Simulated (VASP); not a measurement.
**Si: single point with PBEsol**

Crystal: Si.

```xyz
2
Lattice="0.0000 2.7161 2.7161 2.7161 0.0000 2.7161 2.7161 2.7161 0.0000" Properties=species:S:1:pos:R:3 pbc="T T T"
Si    2.7161    2.7161    2.7161
Si    4.0742    4.0742    4.0742
```

```json
{
  "Program": "VASP 6.6.1",
  "Task": "single point",
  "Functional": "PBEsol",
  "Potentials or basis": "VASP PAW PBE potentials, release 64 (Si)",
  "Cutoff": "500 eV",
  "k mesh": "14 × 14 × 14",
  "Occupations": "gaussian, width 0.05 eV",
  "Spin": "no spin polarisation"
}
```

| Property | Result |
| --- | --- |
| Pressure | 0.2 GPa |
| Band gap on the k mesh | 0.46 eV (least direct gap 2.52 eV) |

Levels at points of the mesh, in eV from the valence-band top:
| k point | band 1 | band 2 | band 3 | band 4 | band 5 | band 6 | band 7 | band 8 |
| --- | --- | --- | --- | --- | --- | --- | --- | --- |
| (0.00, 0.00, 0.00) | -11.98 | 0.00 | 0.00 | 0.00 | 2.52 | 2.52 | 2.52 | 3.31 |
| (0.50, 0.00, 0.00) | -9.64 | -7.01 | -1.20 | -1.20 | 1.46 | 3.27 | 3.27 | 7.51 |
| (0.50, 0.50, 0.00) | -7.83 | -7.83 | -2.87 | -2.87 | 0.59 | 0.59 | 10.06 | 10.06 |

Wall time 25 s on 1 thread of Intel(R) Xeon(R) Platinum 8259CL CPU @ 2.50GHz (Skylake/Cascade Lake) (shared host), peak memory 0.16 GiB.

Caveat: the PAW data sets were made with another functional, which shifts forces and pressure a little. A k mesh can miss the band edges.
